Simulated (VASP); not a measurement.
## Er4Br: single point with PBE

Crystal: Er4Br.

```
CELL_PARAMETERS angstrom
3.89237 -5.20354 0.00000
3.89237 5.20354 0.00000
0.00000 0.00000 3.46697
ATOMIC_POSITIONS crystal
Er 0.76833 0.23167 0.50000
Er 0.20615 0.20615 0.00000
Er 0.79385 0.79385 0.00000
Er 0.23167 0.76833 0.50000
Br 0.50000 0.50000 0.50000
```

| Property | Result |
| --- | --- |
| Program | VASP 6.6.1 |
| Task | single point |
| Functional | PBE |
| Potentials or basis | VASP PAW PBE potentials, release 64 (Er_3, Br), 4f in core |
| Cutoff | 500 eV |
| k mesh | 6 × 6 × 10 |
| Occupations | gaussian, width 0.1 eV |
| Spin | no spin polarisation |
| Dipole correction | no |
| Further INCAR settings | ALGO = Normal; EDIFF = 1e-06; NBANDS = 30 |

- Pressure: 3.5 GPa
- Largest force: 0.035 eV/Å
- Band gap on the k mesh: zero (an odd number of electrons rules out a gap without spin polarisation)

Forces in eV/Å, atoms in the order of the input:
```
Er   0.000  0.019  0.000
Er   0.035  0.000  0.000
Er  -0.035  0.000  0.000
Er   0.000 -0.019  0.000
Br   0.000  0.000  0.000
```

Stress tensor (GPa, compression positive):
```
3.44 0.00 0.00
0.00 3.59 0.00
0.00 0.00 3.55
```

Levels at points of the mesh, in eV from the Fermi level:
| k point | band 19 | band 20 | band 21 | band 22 | band 23 | band 24 | band 25 | band 26 |
| --- | --- | --- | --- | --- | --- | --- | --- | --- |
| (0.00, 0.00, 0.00) | -1.48 | -0.71 | -0.64 | -0.35 | 1.62 | 1.74 | 1.90 | 2.05 |
| (0.50, 0.00, 0.00) | -1.49 | -0.93 | -0.55 | -0.11 | 1.05 | 1.53 | 1.54 | 1.56 |
| (0.50, 0.50, 0.00) | -1.01 | -0.88 | -0.03 | -0.01 | 0.05 | 0.56 | 1.12 | 1.24 |
| (0.00, 0.00, 0.50) | -0.35 | -0.08 | -0.08 | -0.03 | 0.18 | 0.29 | 0.61 | 1.35 |
| (0.50, 0.00, 0.50) | -0.75 | -0.65 | -0.50 | -0.01 | 0.14 | 0.93 | 1.30 | 1.79 |
| (0.50, 0.50, 0.50) | -0.99 | -0.95 | -0.85 | -0.67 | 0.83 | 1.48 | 2.19 | 2.35 |

It took 5.4 min on 1 thread of Intel(R) Xeon(R) Platinum 8259CL CPU @ 2.50GHz (Skylake/Cascade Lake), on a shared host, peak memory 0.42 GiB.

Caveat: the cell stands under pressure; spin-orbit coupling is left out, which moves the levels of the heavy elements; the 4f electrons are frozen in the core, so they carry no moment and show no levels; the run has no spin polarisation. Spin polarisation is off, so any magnetic state and its effect on volume and gap are missing.
